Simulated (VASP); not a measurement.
# AlSi11N15 (a cell with a defect) in VASP: further runs

Runs on AlSi11N15 (a cell with a defect). Level: PBE. Tasks: single point.

All numbers are computed with VASP 6.6.1; they aren't measurements. Logs are shortened: lines on timing, memory, paths and dates and some standing lists are left out, and cuts for length are marked.

### 1 The cell of the first run

The cell holds a defect, 27 atoms: a = 7.663 Å, b = 7.663 Å, c = 5.852 Å, α = 90.00°, β = 90.00°, γ = 120.00°.

### 2 Single point, PBE

The input, INCAR:

```
SYSTEM = AlSi11N15
PREC = Accurate ; ENCUT = 520
EDIFF = 1E-6 ; ISMEAR = -1
SIGMA = 0.01 ; LREAL = .False.
LASPH = .True. ; NELM = 120
ALGO = Normal ; ISIF = 2
LWAVE = .False. ; LCHARG = .True.
GGA = PE ; LELF = .True.
LVHAR = .True. ; NBANDS = 80
GGA_COMPAT = .False.
```

The input, KPOINTS:

```
Automatic mesh
0
Gamma
  1 1 1
  0 0 0
```

The input, POSCAR:

```
AlSi11N15
1.0
    7.6633883300      0.0000000000      0.0000000000
   -3.8316941700      6.6366889800      0.0000000000
    0.0000000000      0.0000000000      5.8522780000
Si N Al
11 15 1
Direct
    0.2334573281      0.8302560232      0.3847402670
    0.3964302174      0.2331484878      0.1242109483
    0.8264199890      0.5846644331      0.1241572940
    0.1677830045      0.4134819348      0.3706254214
    0.5955133350      0.7563108675      0.3716135836
    0.7717832094      0.1676682459      0.1242382881
    0.2336535605      0.8305127778      0.8632934047
    0.8240820661      0.5693797029      0.6242287191
    0.1678533307      0.4136766102      0.8778000635
    0.5955705165      0.7563015255      0.8767840489
    0.7715278656      0.1542275076      0.6242991191
    0.3377753992      0.6739227970      0.3782277602
    0.6611571747      0.3249951906      0.1243508938
    0.9660938348      0.6662899246      0.3799747722
    0.2952916872      0.9699633386      0.1241246571
    0.6670121234      0.6871581618      0.1242242764
    0.3120015619      0.3005049666      0.3599480407
    0.0244107118      0.3560784613      0.1242080434
    0.7295759829      0.0199543779      0.3709661434
    0.3378932116      0.6741114453      0.8699918220
    0.9661851950      0.6663622498      0.8683775788
    0.6204116760      1.2519996078      0.6246285634
    0.6452920196      0.6570235569      0.6241654959
    0.3123091377      0.3009648344      0.8886126052
    0.0279225231      0.3402430047      0.6242259852
    0.7298422533      0.0199388581      0.8775627200
    0.4228989866      0.2995388221      0.6242475152
```

Potentials or basis: VASP PAW PBE potentials, release 64 (Si, N, Al).

Started as:

```
> cat potpaw_PBE.64/Si/POTCAR potpaw_PBE.64/N/POTCAR potpaw_PBE.64/Al/POTCAR > POTCAR
> mpirun -np 1 vasp_gam > vasp.out
```

OUTCAR:

```text
SYSTEM = AlSi11N15
   PREC = Accurate
   ENCUT = 520
   EDIFF = 1E-6
   ISMEAR = -1
   LREAL = .False.
   LASPH = .True.
   NELM = 120
   ISIF = 2
   GGA = PE

 ion  position               nearest neighbor table
   1  0.233  0.830  0.385-  12 1.74  15 1.79  14 1.79   7 2.80   4 2.98   7 3.05   8 3.09   2 3.09
                             5 3.10   3 3.12
   2  0.396  0.233  0.124-  24 1.71  17 1.71  15 1.76  13 1.78  27 2.96  27 2.96   3 3.04   4 3.08
                             9 3.08   7 3.09   1 3.09
   3  0.826  0.585  0.124-  13 1.74  16 1.75  14 1.76  21 1.76   8 2.93   8 2.93   6 3.01   2 3.04
                            10 3.05   5 3.05   1 3.12   7 3.12
   4  0.168  0.413  0.371-  17 1.71  18 1.73  25 1.75  12 1.76   9 2.88  27 2.91   9 2.97   1 2.98
                             5 3.01   6 3.02  11 3.06   2 3.08
   5  0.596  0.756  0.372-  16 1.72  12 1.75  19 1.75  23 1.79  10 2.90  10 2.96   4 3.01  11 3.03
                             3 3.05   1 3.10   6 3.10   8 3.13
   6  0.772  0.168  0.124-  18 1.74  19 1.76  26 1.76  13 1.79  11 2.93  11 2.93   3 3.01   4 3.02
                             9 3.02   5 3.10  10 3.10
   7  0.234  0.831  0.863-  20 1.74  15 1.79  21 1.79   1 2.80   9 2.98   1 3.05   8 3.09   2 3.09
                            10 3.10   3 3.12
   8  0.824  0.569  0.624-  21 1.72  14 1.72  23 1.80  22 2.13  27 2.71   3 2.93   3 2.93  11 3.00
                             1 3.09   7 3.09  10 3.13   5 3.13
   9  0.168  0.414  0.878-  24 1.71  18 1.73  25 1.75  20 1.76   4 2.88  27 2.91   4 2.97   7 2.98
                            10 3.01   6 3.02  11 3.06   2 3.08
  10  0.596  0.756  0.877-  16 1.72  20 1.75  26 1.75  23 1.79   5 2.90   5 2.96   9 3.01  11 3.03
                             3 3.05   7 3.10   6 3.10   8 3.13
  11  0.772  0.154  0.624-  22 1.66  26 1.74  19 1.74  25 1.76   6 2.93   6 2.93   8 3.00  10 3.03
                             5 3.03   4 3.06   9 3.06
  12  0.338  0.674  0.378-   1 1.74   5 1.75   4 1.76
  13  0.661  0.325  0.124-   3 1.74   2 1.78   6 1.79
  14  0.966  0.666  0.380-   8 1.72   3 1.76   1 1.79
  15  0.295  0.970  0.124-   2 1.76   1 1.79   7 1.79
  16  0.667  0.687  0.124-   5 1.72  10 1.72   3 1.75
  17  0.312  0.301  0.360-   2 1.71   4 1.71  27 1.77
  18  0.024  0.356  0.124-   4 1.73   9 1.73   6 1.74
  19  0.730  0.020  0.371-  11 1.74   5 1.75   6 1.76
  20  0.338  0.674  0.870-   7 1.74  10 1.75   9 1.76
  21  0.966  0.666  0.868-   8 1.72   3 1.76   7 1.79
  22  0.620  0.252  0.625-  11 1.66  27 1.72   8 2.13
  23  0.645  0.657  0.624-   5 1.79  10 1.79   8 1.80  27 2.40
  24  0.312  0.301  0.889-   2 1.71   9 1.71  27 1.77
  25  0.028  0.340  0.624-   4 1.75   9 1.75  11 1.76
  26  0.730  0.020  0.878-  11 1.74  10 1.75   6 1.76
  27  0.423  0.300  0.624-  22 1.72  17 1.77  24 1.77  23 2.40   8 2.71   4 2.91   9 2.91   2 2.96
                             2 2.96

  LATTYP: Found a hexagonal cell.
 ALAT       =     7.6633883300
 C/A-ratio  =     0.7636671597

  Lattice vectors:

 A1 = (   7.6633883300,   0.0000000000,   0.0000000000)
 A2 = (  -3.8316941700,   6.6366889800,   0.0000000000)
[... 168 lines left out ...]
   EFERMI =   0.00;   METHOD = LEGACY
   ISMEAR =    -1;   SIGMA  =   0.01  broadening in eV -4-tet -1-fermi 0-gaus
   EFERMI_NEDOS =   21; number of points for ismear=-14 and -15
   IALGO  =     38    algorithm
   IMIX   =      4    mixing-type and parameters
     AMIX     =   0.40;   BMIX     =  1.00
     AMIX_MAG =   1.60;   BMIX_MAG =  1.00
  volume/ion in A,a.u.               =      11.02        74.39
  Fermi-wavevector in a.u.,A,eV,Ry     =   1.216081  2.298059 20.121003  1.478852
  Thomas-Fermi vector in A             =   2.351446
   LORBIT       =      0    0 simple, 1 ext, 2 COOP (PROOUT), +10 PAW based schemes
   GGA     = PE    functional components
   LHFCALC =     F    Hartree Fock is set to
   AEXX    =    0.0000 exact exchange contribution
   IVDW    =     0    specifies the selected vdW correction
   LEPSILON=     F    determine dielectric tensor
   LRPA    =     F    only Hartree local field effects (RPA)
 non-spin polarized calculation
  energy-cutoff  :      520.00
  volume of cell :      297.64
 maximum number of plane-waves:      3980
 NGX is ok and might be reduce to    60
   NGX = 29   NGY = 29   NGZ = 21

 number of electron     121.9999998 magnetization

 Free energy of the ion-electron system (eV)
  ---------------------------------------------------
  ext. energy  EPLUGINS =         0.00000000
  ---------------------------------------------------
  free energy    TOTEN  =      -210.50100307 eV

  energy without entropy =     -210.50100307  energy(sigma->0) =     -210.50100307

 E-fermi :   6.8897     XC(G=0): -10.5593

 val. band max:        6.5979601185   @ k =   0.0000   0.0000   0.0000
 cond. band min:       9.7414761631   @ k =   0.0000   0.0000   0.0000
 fundamental gap:      3.1435160447
 Fermi energy:         6.8897026477

 k-point     1 :       0.0000    0.0000    0.0000
  band No.  band energies     occupation
      1     -11.5857      2.00000
      2     -10.2872      2.00000
      3     -10.0444      2.00000
      4      -9.5745      2.00000
      5      -9.3687      2.00000
      6      -9.3312      2.00000
[... 65 lines left out ...]
     72      11.7548      0.00000
     73      12.2292      0.00000
 [bands above 73 left out]

------------------------ aborting loop because EDIFF is reached ----------------------------------------

  FORCE on cell =-STRESS in cart. coord.  units (eV):
  Direction    XX          YY          ZZ          XY          YZ          ZX
  --------------------------------------------------------------------------------------
  -------------------------------------------------------------------------------------
  Total       -0.9614134    -11.1143683     16.9055912     -1.8814624      0.0323883      0.0201254
  in kB       -5.1751569    -59.8271230     91.0004830    -10.1276544      0.1743416      0.1083323
  external PRESSURE =       8.6660677 kB  Pullay stress =       0.0000000 kB

 VOLUME and BASIS-vectors are now :
 -----------------------------------------------------------------------------
  energy-cutoff  :      520.00
  volume of cell :      297.64
      direct lattice vectors                 reciprocal lattice vectors
     7.663388330  0.000000000  0.000000000     0.130490582  0.075338772  0.000000000
    -3.831694170  6.636688980  0.000000000     0.000000000  0.150677545  0.000000000
     0.000000000  0.000000000  5.852278000     0.000000000  0.000000000  0.170873632

 POSITION                                       TOTAL-FORCE (eV/Angst)
 -----------------------------------------------------------------------------------
     -1.39221      5.51015      2.25161        -0.276052     -0.366945     -0.062503
      2.14465      1.54733      0.72692         0.072118     -0.080423      0.003869
      4.09292      3.88024      0.72660        -0.057130     -0.087358      0.003070
     -0.29855      2.74415      2.16900         0.027136     -0.037947     -0.058101
      1.66570      5.01940      2.17479        -0.007049     -0.084848      0.054120
      5.27202      1.11276      0.72708        -0.153182     -0.022972      0.000375
[... 19 lines left out ...]
      5.51667      0.13233      5.13574        -0.227836     -0.068490     -0.077162
      2.09310      1.98795      3.65327        -0.366032     -0.169977      0.000586
 -----------------------------------------------------------------------------------
    total drift:                                0.000118     -0.000423     -0.000144

  FREE ENERGIE OF THE ION-ELECTRON SYSTEM (eV)
  ---------------------------------------------------
  free  energy   TOTEN  =      -210.5010030704 eV

  energy  without entropy=     -210.5010030704  energy(sigma->0) =     -210.50100307
```

OSZICAR:

```text
N       E                     dE             d eps       ncg     rms          rms(c)
DAV:   1     0.106552318855E+04    0.10655E+04   -0.66911E+04   160   0.147E+03
DAV:   2    -0.124082515444E+03   -0.11896E+04   -0.11264E+04   240   0.343E+02
DAV:   3    -0.241178252709E+03   -0.11710E+03   -0.11581E+03   192   0.114E+02
DAV:   4    -0.244380560186E+03   -0.32023E+01   -0.31927E+01   192   0.206E+01
DAV:   5    -0.244452461679E+03   -0.71901E-01   -0.71825E-01   192   0.308E+00    0.397E+01
DAV:   6    -0.210698504976E+03    0.33754E+02   -0.13287E+02   184   0.347E+01    0.174E+01
DAV:   7    -0.210598173530E+03    0.10033E+00   -0.65699E+00   200   0.872E+00    0.871E+00
DAV:   8    -0.210496219278E+03    0.10195E+00   -0.49949E-01   184   0.272E+00    0.321E+00
DAV:   9    -0.210493517675E+03    0.27016E-02   -0.10059E-01   200   0.142E+00    0.526E-01
DAV:  10    -0.210498242634E+03   -0.47250E-02   -0.21500E-02   184   0.548E-01    0.369E-01
DAV:  11    -0.210500087307E+03   -0.18447E-02   -0.32914E-03   200   0.245E-01    0.156E-01
DAV:  12    -0.210500862398E+03   -0.77509E-03   -0.98093E-04   176   0.127E-01    0.410E-02
DAV:  13    -0.210500974409E+03   -0.11201E-03   -0.15780E-04   192   0.460E-02    0.200E-02
DAV:  14    -0.210500994415E+03   -0.20007E-04   -0.19328E-05   176   0.187E-02    0.951E-03
DAV:  15    -0.210501002111E+03   -0.76955E-05   -0.92038E-06   192   0.113E-02    0.361E-03
DAV:  16    -0.210501003070E+03   -0.95972E-06   -0.11058E-06   136   0.458E-03
   1 F= -.21050100E+03 E0= -.21050100E+03  d E =-.128910E-12
```

stdout:

```text
POSCAR found type information on POSCAR SiN Al
 POSCAR found :  3 types and      27 ions
 scaLAPACK will be used
 -----------------------------------------------------------------------------
|                                                                             |
|                                                                             |
|     You have a (more or less) 'large supercell' and for larger cells it     |
|     might be more efficient to use real-space projection operators.         |
|     Therefore, try LREAL= Auto in the INCAR file.                           |
|     Mind: For very accurate calculation, you might also keep the            |
|     reciprocal projection scheme (i.e. LREAL=.FALSE.).                      |
|                                                                             |
 -----------------------------------------------------------------------------

 LDA part: xc-table for (Slater+PW92), standard interpolation
 POSCAR, INCAR and KPOINTS ok, starting setup
 FFT: planning ... GRIDC
 FFT: planning ... GRID_SOFT
 FFT: planning ... GRID
 WAVECAR not read
 entering main loop
```

Wall time 52 s (1 thread of Intel Xeon 8481C, shared host); peak memory 0.4 GiB.

Results:

| Quantity | Value |
| --- | --- |
| Free energy | -210.5010 eV |
| Pressure | 0.9 GPa |
| Largest force | 3.700 eV/Å |

Forces on the atoms (eV/Å):
```
Si  -0.276 -0.367 -0.063
Si   0.072 -0.080  0.004
Si  -0.057 -0.087  0.003
Si   0.027 -0.038 -0.058
Si  -0.007 -0.085  0.054
Si  -0.153 -0.023  0.000
Si  -0.284 -0.378  0.069
Si  -0.083 -0.833  0.000
Si   0.027 -0.040  0.059
Si  -0.009 -0.084 -0.054
Si   0.406  0.119 -0.001
N   -0.014 -0.075 -0.036
N   -0.094 -0.043 -0.001
N   -0.104 -0.262  0.029
N    0.122  0.017  0.000
N   -0.013  0.038 -0.001
N   -0.035 -0.135 -0.090
N   -0.021 -0.132  0.000
N   -0.223 -0.068  0.076
N   -0.015 -0.078  0.038
N   -0.106 -0.262 -0.028
N    1.299  3.464 -0.009
N   -0.071 -0.206  0.001
N   -0.037 -0.137  0.087
N    0.242  0.012  0.000
N   -0.228 -0.068 -0.077
Al  -0.366 -0.170  0.001
```

Caveat: the k points lie up to 1.07 Å⁻¹ apart, too coarse for converged energies, forces and pressures.

### 3 Single point, PBE

The input, INCAR:

```
PREC = Accurate
ENCUT = 520
EDIFF = 1E-6
ISMEAR = -1
SIGMA = 0.01
LREAL = F
LASPH = T
NELM = 120
ALGO = Normal
ISIF = 2
LWAVE = F
LCHARG = F
GGA = PE
NBANDS = 80
GGA_COMPAT = F
```

The input, KPOINTS:

```
Automatic mesh
0
Gamma
  1 1 1
```

The input, POSCAR:

```
AlSi11N15
1.0
    7.6633883300      0.0000000000      0.0000000000
   -3.8316941700      6.6366889800      0.0000000000
    0.0000000000      0.0000000000      5.8522780000
Si N Al
11 15 1
Direct
    0.2454717718      0.8409735663      0.3870538959
    0.3914401084      0.2322433678      0.1243003152
    0.8268305284      0.5856708084      0.1242030881
    0.1636967609      0.4120268417      0.3731106075
    0.5934704828      0.7562374876      0.3695994961
    0.7736823128      0.1652363104      0.1243519190
    0.2461244692      0.8416210277      0.8609466263
    0.8384869019      0.5975035160      0.6243162064
    0.1637953499      0.4122801307      0.8755388927
    0.5935783030      0.7562370355      0.8790089944
    0.7521295532      0.1460901668      0.6244664044
    0.3366807707      0.6737921595      0.3802251021
    0.6605214079      0.3228472822      0.1245048509
    0.9703889975      0.6730455523      0.3789358605
    0.2882686353      0.9683798682      0.1242340162
    0.6629894159      0.6829416014      0.1243435462
    0.3122365285      0.3023314798      0.3634929851
    0.0241207134      0.3579556021      0.1243225288
    0.7341537965      0.0195288645      0.3683391322
    0.3368822966      0.6740451471      0.8681754353
    0.9705544017      0.6731469583      0.8695431078
    0.5088147200      1.1173967957      0.6250738601
    0.6474621196      0.6621824547      0.6242538376
    0.3125059303      0.3027630202      0.8852467364
    0.0155117563      0.3364492455      0.6243399579
    0.7345646406      0.0195005371      0.8804542436
    0.4345254316      0.3028493585      0.6243428627
```

Potentials or basis: VASP PAW PBE potentials, release 64 (Si, N, Al).

Started as:

```
> cat potpaw_PBE.64/Si/POTCAR potpaw_PBE.64/N/POTCAR potpaw_PBE.64/Al/POTCAR > POTCAR
> mpirun -np 1 vasp_gam > vasp.out
```

It took 75 s on 1 thread of Intel Xeon 8481C, shared host; peak memory 0.4 GiB.

It converged, with:

```yaml
Free_energy: -208.6299 eV
Pressure: -0.1 GPa
Largest_force: 0.038 eV/Å
```

Forces in eV/Å, atoms in the order of the input:
```
Si  -0.001 -0.007 -0.014
Si   0.001 -0.016  0.003
Si  -0.001  0.022  0.002
Si  -0.001  0.016  0.002
Si   0.005 -0.015  0.011
Si   0.007 -0.005  0.000
Si  -0.004 -0.011  0.017
Si  -0.026 -0.012 -0.001
Si  -0.002  0.015 -0.002
Si   0.005 -0.013 -0.010
Si   0.038  0.000  0.001
N    0.009 -0.014  0.009
N   -0.006 -0.010 -0.001
N   -0.006 -0.003 -0.008
N    0.002  0.033 -0.001
N    0.011 -0.006 -0.001
N    0.009  0.004  0.003
N    0.001 -0.003 -0.001
N   -0.014  0.012  0.001
N    0.009 -0.014 -0.009
N   -0.005 -0.002  0.006
N   -0.009 -0.002 -0.002
N   -0.004  0.011  0.001
N    0.007  0.002 -0.005
N    0.002  0.001  0.000
N   -0.016  0.013 -0.002
Al  -0.010  0.006  0.000
```

Stress tensor (GPa, compression positive):
```
-2.59 -2.76  0.03
-2.76 -5.35  0.03
 0.03  0.03  7.68
```

Levels at points of the mesh, in eV from the Fermi level:
```tsv
k point	band 57	band 58	band 59	band 60	band 61	band 62	band 63	band 64	band 65	band 66
(0.00, 0.00, 0.00)	-1.18	-0.56	-0.52	-0.37	-0.30	1.53	3.74	3.87	4.02	4.47
```

Caveat: the k points lie up to 1.07 Å⁻¹ apart, too coarse for converged energies, forces and pressures.
